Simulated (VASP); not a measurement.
Input of a VASP 6.6.1 run:

File INCAR:

```
  PREC = Accurate
  ENCUT = 520
  EDIFF = 1E-6
  ISMEAR = -1
  SIGMA = 0.05
  LREAL = F
  LASPH = T
  NELM = 80
  ALGO = Fast
  ISIF = 2
  LWAVE = F
  LCHARG = T
  GGA = PS
  LELF = T
  LVHAR = T
  NBANDS = 28
```

KPOINTS

```
regular mesh
0
Gamma
  7 7 7
```

File POSCAR:

```
Ti3Si
1.0
    0.0000000000      3.1443560000      3.1443560000
    3.1443560000      0.0000000000      3.1443560000
    3.1443560000      3.1443560000      0.0000000000
Ti Si
3 1
Direct
    0.0157130000      0.0024170000     -0.0161480000
    0.2485030000      0.2492450000      0.2434870000
    0.7517640000      0.7557860000      0.7510710000
    0.5060350000      0.4908640000      0.5154060000
```

Potentials or basis: VASP PAW PBE potentials, release 64 (Ti_sv, Si).

The run is started by

```bash
$ cat potpaw_PBE.64/Ti_sv/POTCAR potpaw_PBE.64/Si/POTCAR > POTCAR
$ mpirun -np 1 vasp_std > vasp.out
```

Problem. What does it give for the band gap on the k mesh?

Solution. Zero (band 20 reaches 9.29 eV, above the bottom of band 21 at 8.96 eV).

Problem. Estimate the largest force.

Solution. 0.511 eV/Å.

Problem. Estimate the pressure.

Solution. -4.7 GPa.

Stress tensor (GPa, compression positive):
```
-4.72 -0.15 -0.33
-0.15 -4.75 -0.35
-0.33 -0.35 -4.71
```

Caveat: the cell differs from its parent crystal (atoms moved at random); the PAW data sets were made with another functional, which shifts forces and pressure a little.

Cost: the PBEsol single point behind this (4 atoms in its input) took 12 min of wall time on one MPI rank of Intel Xeon Platinum 8375C (Ice Lake). The host was shared with other jobs, which can slow a run.
